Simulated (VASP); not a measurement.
Here is a VASP 6.6.1 calculation.

INCAR

```
ALGO     = Normal         # electronic algorithm
EDIFF    = 1E-6           # SCF threshold, eV
ENCUT    = 600            # plane-wave cutoff, eV
GGA      = PS             # functional
GGA_COMPAT= F            
ISIF     = 2              # what is computed and relaxed
ISMEAR   = 0              # smearing method
ISPIN    = 2              # spin polarisation
LASPH    = T              # aspherical terms in the spheres
LCHARG   = F              # write CHGCAR
LMAXMIX  = 6              # l up to which the mixer works
LORBIT   = 11             # projections on sites
LREAL    = F              # projectors in reciprocal space
LWAVE    = F              # write WAVECAR
MAGMOM   = 6.53 -0.05     # initial moments
NBANDS   = 23             # bands
NELM     = 200            # most SCF steps
PREC     = Accurate       # precision mode
SIGMA    = 0.05           # smearing width, eV
```

KPOINTS

```
k-points
0
Gamma
  6 6 6
```

The input POSCAR:

```
GdO
1.0
    0.0000000000      2.7000000000      2.7000000000
    2.7000000000      0.0000000000      2.7000000000
    2.7000000000      2.7000000000      0.0000000000
Gd O
1 1
Direct
    0.0000000000      0.0000000000      0.0000000000
    0.2500000000      0.2500000000      0.2500000000
```

Potentials or basis: VASP PAW PBE potentials, release 64 (Gd, O).

The run is started by

```bash
$ cat potpaw_PBE.64/Gd/POTCAR potpaw_PBE.64/O/POTCAR > POTCAR
$ mpirun -np 1 vasp_std > vasp.out
```

Question: Predict the site moments.

Answer: Gd +6.85; O -0.04 μB.

Question: Estimate the pressure.

Answer: -4.6 GPa.

Caveat: the cell stands under tension; the PAW data sets were made with another functional, which shifts forces and pressure a little; a cell with one magnetic atom can't hold antiferromagnetic order, which such compounds often take.

Run time: the PBEsol single point behind this (2 atoms in its input) needed 74 s of wall time on one MPI rank of Intel Xeon 8481C. The host was shared with other jobs.
